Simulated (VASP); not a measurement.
# Mg (a cell with a defect) in VASP: single point with PBE

Aim: the single point of Mg (a cell with a defect) with PBE.

Everything below comes from runs of VASP 6.6.1. Logs are shortened: lines on timing, memory, paths and dates and some standing lists are left out, and cuts for length are marked.

### Step 1. The cell of the first run

The cell holds a defect, 19 atoms: a = 8.460 Å, b = 8.460 Å, c = 8.460 Å, α = 106.60°, β = 106.60°, γ = 115.38°.

### Step 2. Single point, PBE (atoms taken out, then relaxed in part)

INCAR reads:

```
PREC = Accurate
ENCUT = 520
EDIFF = 1E-6
ISMEAR = 0
SIGMA = 0.1
LREAL = F
LASPH = T
NELM = 120
ALGO = Normal
ISIF = 2
LWAVE = F
LCHARG = F
GGA = PE
NBANDS = 34
GGA_COMPAT = F
```

KPOINTS reads:

```
regular mesh
0
Gamma
  4 4 4
```

POSCAR reads:

```
Mg
1.0
    4.5221932693      2.2610966347      6.7832899040
    4.5221932693     -2.2610966347     -6.7832899040
   -4.5221932693      6.7832899040     -2.2610966347
Mg
19
Direct
    0.6339699413      0.9487393532      0.1014138789
    0.2456080461      0.7520926992      0.4873547919
    0.1651871469      0.4402422164      0.0998922139
    0.5940285300      0.7993891625      0.4008504703
    0.5160300587      0.5012606468     -0.0014138789
    0.9380173641      0.8596218276      0.3136061105
    0.2119826359      0.5903781724      0.7863938895
    0.1011773280      0.3013368672      0.3975310350
    0.5559714700      0.6506108375      0.6991495297
   -0.0151871469      0.0097577836      0.0001077861
    0.4536557534      0.3390406989      0.2986488750
    0.9043919539      0.6979073008      0.6126452081
    0.8069204192      0.4056197786      0.1982363221
    0.0488226720      0.1486631328      0.7024689650
    0.3969366022      0.1971878376      0.5944883073
    1.0750000000      0.7250000000      1.0500000000
    0.7530633978      0.2528121624      0.5055116927
    0.3430795808      0.0443802214      0.9017636779
    0.6963442466      0.1109593011      0.8013511250
```

Potentials or basis: VASP PAW PBE potentials, release 64 (Mg).

Command:

```sh
> cat potpaw_PBE.64/Mg/POTCAR > POTCAR
> mpirun -np 1 vasp_std > vasp.out
```

OUTCAR:

```text
PREC = Accurate
   ENCUT = 520
   EDIFF = 1E-6
   ISMEAR = 0
   LREAL = F
   LASPH = T
   NELM = 120
   ISIF = 2
   GGA = PE

 ion  position               nearest neighbor table
   1  0.634  0.949  0.101-  18 3.11   7 3.12   4 3.18  17 3.18  10 3.19   6 3.19  13 3.23   5 3.24
                            19 3.28   8 3.28   9 3.28
   2  0.246  0.752  0.487-  13 3.12   4 3.13  15 3.15   6 3.22   7 3.23   3 3.23   8 3.23  19 3.24
                            12 3.25  18 3.28   9 3.31  16 3.47
   3  0.165  0.440  0.100-  16 2.92  10 3.01  14 3.11   4 3.12  11 3.13   8 3.15   5 3.19   2 3.23
                            19 3.26  13 3.28   7 3.30
   4  0.594  0.799  0.401-   6 3.07   3 3.12   2 3.13   9 3.16   1 3.18  17 3.20  14 3.22  19 3.23
                             5 3.28  11 3.29  12 3.31
   5  0.516  0.501  0.999-  13 3.11   6 3.12   9 3.18  15 3.18   3 3.19   7 3.19  18 3.23   1 3.24
                            11 3.28  14 3.28   4 3.28
   6  0.938  0.860  0.314-  16 2.96  14 3.06   4 3.07   5 3.12   8 3.14   1 3.19  15 3.20   2 3.22
                            12 3.23  13 3.24  10 3.30
   7  0.212  0.590  0.786-  16 2.96   8 3.06   9 3.07   1 3.12  14 3.14   5 3.19  17 3.20  12 3.22
                             2 3.23  18 3.24   3 3.30
   8  0.101  0.301  0.398-   7 3.06  10 3.11   6 3.14   3 3.15  13 3.19  15 3.19   9 3.22  17 3.22
                             2 3.23  11 3.23  14 3.25   1 3.28
   9  0.556  0.651  0.699-   7 3.07  10 3.12  12 3.13   4 3.16   5 3.18  15 3.20   8 3.22  11 3.23
[... 15 lines left out ...]
  17  0.753  0.253  0.506-  11 3.13  19 3.14  12 3.15   1 3.18  15 3.19  14 3.19   7 3.20   4 3.20
                             8 3.22  13 3.28
  18  0.343  0.044  0.902-   1 3.11  12 3.12  11 3.13  14 3.19  19 3.20   5 3.23   7 3.24  15 3.28
                             2 3.28  13 3.28  10 3.28  16 3.51
  19  0.696  0.111  0.801-  10 3.13  13 3.13  15 3.13  17 3.14  18 3.20   4 3.23  14 3.23   2 3.24
                             3 3.26   1 3.28   9 3.29

  LATTYP: Found a body centered tetragonal cell.
 ALAT       =    10.1119315576
 C/A-ratio  =     0.8944271910

  Lattice vectors:

 A1 = (   4.5221932693,   2.2610966347,   6.7832899040)
 A2 = (   4.5221932693,  -2.2610966347,  -6.7832899040)
 A3 = (  -4.5221932693,   6.7832899040,  -2.2610966347)

Analysis of symmetry for initial positions (statically):
=====================================================================
 Subroutine PRICEL returns:
 Original cell was already a primitive cell.

 Routine SETGRP: Setting up the symmetry group for a
 body centered tetragonal supercell.

 Subroutine GETGRP returns: Found  2 space group operations
 (whereof  1 operations were pure point group operations)
 out of a pool of 16 trial point group operations.

The static configuration has the point symmetry C_1 .
 The point group associated with its full space group is S_2 .

Analysis of symmetry for dynamics (positions and initial velocities):
=====================================================================
 Subroutine PRICEL returns:
 Original cell was already a primitive cell.

 Routine SETGRP: Setting up the symmetry group for a
 body centered tetragonal supercell.

 Subroutine GETGRP returns: Found  2 space group operations
 (whereof  1 operations were pure point group operations)
 out of a pool of 16 trial point group operations.

The dynamic configuration has the point symmetry C_1 .
 The point group associated with its full space group is S_2 .

 Subroutine INISYM returns: Found  2 space group operations
 (whereof  1 operations are pure point group operations),
 and found     1 'primitive' translations

----------------------------------------------------------------------------------------

                                     Primitive cell

  volume of cell :     462.3995

  direct lattice vectors                    reciprocal lattice vectors
     4.522193269  2.261096635  6.783289904     0.110565818  0.088452655  0.044226327
     4.522193269 -2.261096635 -6.783289904     0.110565818  0.044226327 -0.088452655
    -4.522193269  6.783289904 -2.261096635     0.000000000  0.132678982 -0.044226327

  length of vectors
     8.460248925  8.460248925  8.460248925     0.148339612  0.148339612  0.139855927

  position of ions in fractional coordinates (direct lattice)
     0.633969941  0.948739353  0.101413879
     0.245608046  0.752092699  0.487354792
     0.165187147  0.440242216  0.099892214
     0.594028530  0.799389162  0.400850470
     0.516030059  0.501260647  0.998586121
     0.938017364  0.859621828  0.313606110
[... 11 lines left out ...]
     0.343079581  0.044380221  0.901763678
     0.696344247  0.110959301  0.801351125

  ion indices of the primitive-cell ions
   primitive index   ion index
                 1           1
                 2           2
                 3           3
                 4           4
                 5           5
                 6           6
[... 11 lines left out ...]
                18          18
                19          19

----------------------------------------------------------------------------------------

 KPOINTS: regular mesh

Automatic generation of k-mesh.
 Grid dimensions read from file:
 generate k-points for:    4    4    4

 Generating k-lattice:

  Cartesian coordinates                     Fractional coordinates (reciprocal lattice)
     0.027641455  0.022113164  0.011056582     0.250000000  0.000000000 -0.000000000
     0.027641455  0.011056582 -0.022113164     0.000000000  0.250000000  0.000000000
     0.000000000  0.033169746 -0.011056582     0.000000000 -0.000000000  0.250000000

  Length of vectors
     0.037084903  0.037084903  0.034963982

  Shift w.r.t. Gamma in fractional coordinates (k-lattice)
     0.000000000  0.000000000  0.000000000

 Subroutine IBZKPT returns following result:
 ===========================================

 Found     36 irreducible k-points:

 Following reciprocal coordinates:
            Coordinates               Weight
  0.000000  0.000000  0.000000      1.000000
  0.250000  0.000000  0.000000      2.000000
  0.250000  0.000000 -0.250000      2.000000
  0.000000  0.250000 -0.250000      2.000000
  0.000000  0.250000 -0.000000      2.000000
  0.500000  0.000000  0.000000      1.000000
[... 16 lines left out ...]
  0.000000  0.000000  0.250000      2.000000
  0.500000  0.500000 -0.000000      1.000000
 [... further k-points ...]
   k-points           NKPTS =     36   k-points in BZ     NKDIM =     36   number of bands    NBANDS=     34
   number of dos      NEDOS =    301   number of ions     NIONS =     19
   total plane-waves  NPLWV = 262144
   dimension x,y,z NGX =    64 NGY =   64 NGZ =   64
   dimension x,y,z NGXF=   128 NGYF=  128 NGZF=  128
   ions per type =              19
   NGX,Y,Z   is equivalent  to a cutoff of  12.58, 12.58, 12.58 a.u.
   NGXF,Y,Z  is equivalent  to a cutoff of  25.15, 25.15, 25.15 a.u.
 SYSTEM =  unknown system
   PREC   = accura    normal or accurate (medium, high low for compatibility)
   ISTART =      0    job   : 0-new  1-cont  2-samecut
   ICHARG =      2    charge: 1-file 2-atom 10-const
   ISPIN  =      1    spin polarized calculation?
   LNONCOLLINEAR =      F non collinear calculations
   LSORBIT =      F    spin-orbit coupling
   LASPH  =      T    aspherical Exc in radial PAW
   ENCUT  =  520.0 eV  38.22 Ry    6.18 a.u.  15.73 15.73 15.73*2*pi/ulx,y,z
   NELM   =    120;   NELMIN=  2; NELMDL= -5     # of ELM steps
   EDIFF  = 0.1E-05   stopping-criterion for ELM
   LREAL  =      F    real-space projection
   EDIFFG = 0.1E-04   stopping-criterion for IOM
   NSW    =      0    number of steps for IOM
   IBRION =     -1    ionic relax: 0-MD 1-quasi-New 2-CG
   NFREE  =      0    steps in history (QN), initial steepest desc. (CG)
   ISIF   =      2    stress and relaxation
   ISYM   =      2    0-nonsym 1-usesym 2-fastsym
   POTIM  = 0.5000    time-step for ionic-motion
   TEBEG  =    0.0;   TEEND  =   0.0 temperature during run
   PSTRESS=    0.0 pullay stress
   NELECT =      38.0000    total number of electrons
   NUPDOWN=      -1.0000    fix difference up-down
   EMIN   =  10.00;   EMAX   =-10.00  energy-range for DOS
   EFERMI =   0.00;   METHOD = LEGACY
   ISMEAR =     0;   SIGMA  =   0.10  broadening in eV -4-tet -1-fermi 0-gaus
   EFERMI_NEDOS =   21; number of points for ismear=-14 and -15
   IALGO  =     38    algorithm
   IMIX   =      4    mixing-type and parameters
     AMIX     =   0.40;   BMIX     =  1.00
     AMIX_MAG =   1.60;   BMIX_MAG =  1.00
  volume/ion in A,a.u.               =      24.34       164.23
  Fermi-wavevector in a.u.,A,eV,Ry     =   0.711755  1.345021  6.892637  0.506595
  Thomas-Fermi vector in A             =   1.798950
   LORBIT       =      0    0 simple, 1 ext, 2 COOP (PROOUT), +10 PAW based schemes
   GGA     = PE    functional components
   LHFCALC =     F    Hartree Fock is set to
   AEXX    =    0.0000 exact exchange contribution
   IVDW    =     0    specifies the selected vdW correction
   LEPSILON=     F    determine dielectric tensor
   LRPA    =     F    only Hartree local field effects (RPA)
 non-spin polarized calculation
 Gauss-broadening in eV      SIGMA  =   0.10
  energy-cutoff  :      520.00
  volume of cell :      462.40
 maximum number of plane-waves:     12495
 NGX is ok and might be reduce to    64

 number of electron      38.0000000 magnetization

 Free energy of the ion-electron system (eV)
  ---------------------------------------------------
  ext. energy  EPLUGINS =         0.00000000
  ---------------------------------------------------
  free energy    TOTEN  =       -27.03116740 eV

  energy without entropy =      -26.98047684  energy(sigma->0) =      -27.00582212

 E-fermi :   2.2968     XC(G=0):  -8.2867

 val. band max:        2.2872625119   @ k =   0.5000   0.2500  -0.0000
 cond. band min:       2.2986956197   @ k =   0.2500   0.0000   0.0000
 fundamental gap:      0.0114331078
 Fermi energy:         2.2968440355

 k-point     1 :       0.0000    0.0000    0.0000
  band No.  band energies     occupation
      1      -4.4098      2.00000
      2      -1.6048      2.00000
      3      -1.5751      2.00000
      4      -1.5388      2.00000
      5      -1.5376      2.00000
      6      -1.3244      2.00000
[... 805 lines left out ...]
     30       4.8632      0.00000
     31       4.9674      0.00000

 [... further k-points ...]

 [bands above 31 left out]

------------------------ aborting loop because EDIFF is reached ----------------------------------------

  FORCE on cell =-STRESS in cart. coord.  units (eV):
  Direction    XX          YY          ZZ          XY          YZ          ZX
  --------------------------------------------------------------------------------------
  -------------------------------------------------------------------------------------
  Total       -2.8856916     -1.4513263      1.1924227     -0.0844999     -0.0090164     -0.1266667
  in kB       -9.9986908     -5.0287297      4.1316494     -0.2927854     -0.0312410     -0.4388899
  external PRESSURE =      -3.6319237 kB  Pullay stress =       0.0000000 kB

 VOLUME and BASIS-vectors are now :
 -----------------------------------------------------------------------------
  energy-cutoff  :      520.00
  volume of cell :      462.40
      direct lattice vectors                 reciprocal lattice vectors
     4.522193269  2.261096635  6.783289904     0.110565818  0.088452655  0.044226327
     4.522193269 -2.261096635 -6.783289904     0.110565818  0.044226327 -0.088452655
    -4.522193269  6.783289904 -2.261096635     0.000000000  0.132678982 -0.044226327

 POSITION                                       TOTAL-FORCE (eV/Angst)
 -----------------------------------------------------------------------------------
      6.69870     -0.02380     -2.36448        -0.002199      0.004801      0.005110
      2.30788      2.16066     -4.53759         0.005618     -0.005353      0.002282
      2.28614      0.05567     -2.09164        -0.003791     -0.001699      0.002016
      4.48858      2.25474     -2.29938        -0.000235      0.001133     -0.005514
      0.08459      6.80709     -2.15771         0.002199     -0.004801     -0.005110
      6.71108      2.30454     -0.17731         0.005903      0.004357      0.004874
[... 11 lines left out ...]
     -2.32578      6.79231     -0.01281        -0.000785     -0.003477      0.000632
      0.02692      6.75941      2.15890         0.000291     -0.004627      0.014001
 -----------------------------------------------------------------------------------
    total drift:                                0.000001     -0.000000      0.000000

  FREE ENERGIE OF THE ION-ELECTRON SYSTEM (eV)
  ---------------------------------------------------
  free  energy   TOTEN  =       -27.0311674016 eV

  energy  without entropy=      -26.9804768446  energy(sigma->0) =      -27.00582212
```

Wall time 13 min (1 thread of Oxide Virtual Turin-like, shared host); peak memory 0.79 GiB.

Results:

| Quantity | Value |
| --- | --- |
| Free energy | -27.0312 eV |
| Pressure | -0.4 GPa |
| Largest force | 0.015 eV/Å |
| Band gap on the k mesh | zero (bands 19 and 20 overlap by 1.23 eV) |

Forces on the atoms (eV/Å):
```
Mg  -0.002  0.005  0.005
Mg   0.006 -0.005  0.002
Mg  -0.004 -0.002  0.002
Mg   0.000  0.001 -0.006
Mg   0.002 -0.005 -0.005
Mg   0.006  0.004  0.005
Mg  -0.006 -0.004 -0.005
Mg  -0.002  0.003  0.003
Mg   0.000 -0.001  0.006
Mg   0.004  0.002 -0.002
Mg   0.000  0.005 -0.014
Mg  -0.006  0.005 -0.002
Mg   0.001  0.003 -0.001
Mg   0.002 -0.003 -0.003
Mg  -0.002  0.002 -0.007
Mg   0.000  0.000  0.000
Mg   0.002 -0.002  0.007
Mg  -0.001 -0.003  0.001
Mg   0.000 -0.005  0.014
```

Levels at points of the mesh, in eV from the Fermi level:
| k point | band 18 | band 19 | band 20 | band 21 | band 22 | band 23 |
| --- | --- | --- | --- | --- | --- | --- |
| (0.00, 0.00, 0.00) | 0.02 | 0.94 | 1.53 | 1.57 | 1.62 | 1.68 |
| (0.50, 0.00, 0.00) | -0.77 | -0.28 | -0.25 | -0.02 | 0.11 | 0.63 |
| (0.50, 0.00, 0.50) | -0.75 | -0.30 | -0.29 | 0.05 | 0.14 | 0.58 |
| (0.00, 0.50, 0.50) | -0.75 | -0.36 | -0.24 | 0.04 | 0.09 | 0.55 |
| (0.00, 0.50, 0.00) | -0.84 | -0.26 | -0.12 | -0.03 | 0.06 | 0.64 |
| (0.50, 0.50, 0.00) | -0.88 | -0.27 | -0.25 | 0.51 | 0.90 | 1.23 |
| (0.00, 0.00, 0.50) | -0.83 | -0.35 | -0.14 | 0.61 | 0.82 | 1.33 |
| (0.50, 0.50, 0.50) | 0.29 | 0.36 | 0.42 | 0.61 | 0.73 | 0.76 |

Caveat: the cell differs from its parent crystal (atoms taken out, then relaxed in part).
